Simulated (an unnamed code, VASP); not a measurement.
**Ti2O: VASP beside the unnamed code**

The input POSCAR:

```
Ti2O
1.0
    2.9688146624      0.0000000000      0.0000000000
   -1.4844073312      2.5710689168      0.0000000000
    0.0000000000      0.0000000000      5.2798396673
Ti O
2 1
Direct
    0.6666666667      0.3333333333      0.2707615662
    0.3333333333      0.6666666667      0.7292384338
    0.0000000000      0.0000000000      0.0000000000
```

File INCAR.step1:

```
ALGO     = Normal         # electronic algorithm
EDIFF    = 1E-5           # SCF threshold, eV
ENCUT    = 660            # plane-wave cutoff, eV
GGA      = PE             # functional
GGA_COMPAT= F            
ISMEAR   = 0              # smearing method
LASPH    = T              # aspherical terms in the spheres
LCHARG   = F              # write CHGCAR
LDAU     = T              # DFT+U
LDAUJ    = 0 0          
LDAUL    = 2 -1           # shell
LDAUTYPE = 2            
LDAUU    = 4 0            # U, eV
LMAXMIX  = 4              # l up to which the mixer works
LREAL    = F              # projectors in reciprocal space
LWAVE    = T              # write WAVECAR
NBANDS   = 22             # bands
NELM     = 200            # most SCF steps
PREC     = Accurate       # precision mode
SIGMA    = 0.15           # smearing width, eV
```

File INCAR.step2:

```
ALGO     = Normal         # electronic algorithm
EDIFF    = 1E-6           # SCF threshold, eV
ENCUT    = 660            # plane-wave cutoff, eV
GGA_COMPAT= F            
ISIF     = 2              # what is computed and relaxed
ISMEAR   = 0              # smearing method
ISTART   = 1            
LASPH    = T              # aspherical terms in the spheres
LCHARG   = F              # write CHGCAR
LDAU     = T              # DFT+U
LDAUJ    = 0 0          
LDAUL    = 2 -1           # shell
LDAUPRINT= 1            
LDAUTYPE = 2            
LDAUU    = 4 0            # U, eV
LMAXMIX  = 4              # l up to which the mixer works
LMIXTAU  = T            
LREAL    = F              # projectors in reciprocal space
LWAVE    = F              # write WAVECAR
METAGGA  = R2SCAN         # meta-GGA
NBANDS   = 22             # bands
NELM     = 200            # most SCF steps
PREC     = Accurate       # precision mode
SIGMA    = 0.15           # smearing width, eV
```

KPOINTS

```
k-points
0
Gamma
  18 18 10
```

Input for the unnamed code:

```yaml
crystal:
  lattice:
    - [2.9688146624, 0.0, 0.0]
    - [-1.4844073312, 2.5710689168, 0.0]
    - [0.0, 0.0, 5.2798396673]
  atoms:
    - { symbol: Ti, position: [0.6666666667, 0.3333333333, 0.2707615662] }
    - { symbol: Ti, position: [0.3333333333, 0.6666666667, 0.7292384338] }
    - { symbol: O, position: [0.0, 0.0, 0.0] }
basis:
  ecutwfc: 500
kpoints:
  mp_grid: { grid: [18, 18, 10] }
hamiltonian:
  xc: r2scan
  hubbard: { sites: [{ species: Ti, l: d, u_eff: 4.0 }] }
scf:
  occupations: { method: gaussian, width: 0.15 }
output:
  forces: true
  stress: true
  eigenvalues: true
```

Change from the starting cell: strain +0.000 along x and y, +0.080 along z, atoms carried along.

Alike in both runs: task single point; functional r2SCAN; k mesh 18 × 18 × 10; occupations gaussian, width 0.15 eV; no spin polarisation; Hubbard terms Ti d U = 4.0 eV.

|  | VASP | unnamed code |
| --- | --- | --- |
| version | VASP 6.6.1 | unnamed code |
| potentials or method | VASP PAW PBE potentials, release 64 (Ti_sv, O) | scalar-relativistic, plane waves, PAW |
| plane-wave cutoff (eV) | 660 | 500 |
| valence electrons in the cell | 30 | 30 |

```tsv
	VASP	unnamed code	unnamed code less VASP
gap on the k mesh at the Fermi level (eV)	none	none	-
pressure (GPa)	-8.8	-11.5	-2.66
traceless stress, the component that is largest in VASP (GPa)	-11.60	-10.28	+1.313
rms of the force components (eV/Å)	0.054	0.020	-0.0333
```

VASP's potentials were made for PBE, not for r2SCAN. The programs project onto different local orbitals, so the same U acts differently, and such runs can settle in different states. Atom by atom the forces differ by 0.074 eV/Å (rms over components). A gap of «none» marks a metal or a gap that the smearing closes. The unnamed code's warnings: filled band counts differ across k points.

How long it took:

- unnamed code: 12 s of wall time on 2 threads of an Intel Xeon 6975P-C (Granite Rapids), started by `dft run input.yaml --threads 2 --pin off --max-ram 5120MiB --backend cpu --events-out ev --progress --plain --runs-dir out`.

Each run was timed once on a shared host, so it is rough. A time includes anything else that the run computed. The unnamed code was a development build. These times show the scale of the cost.
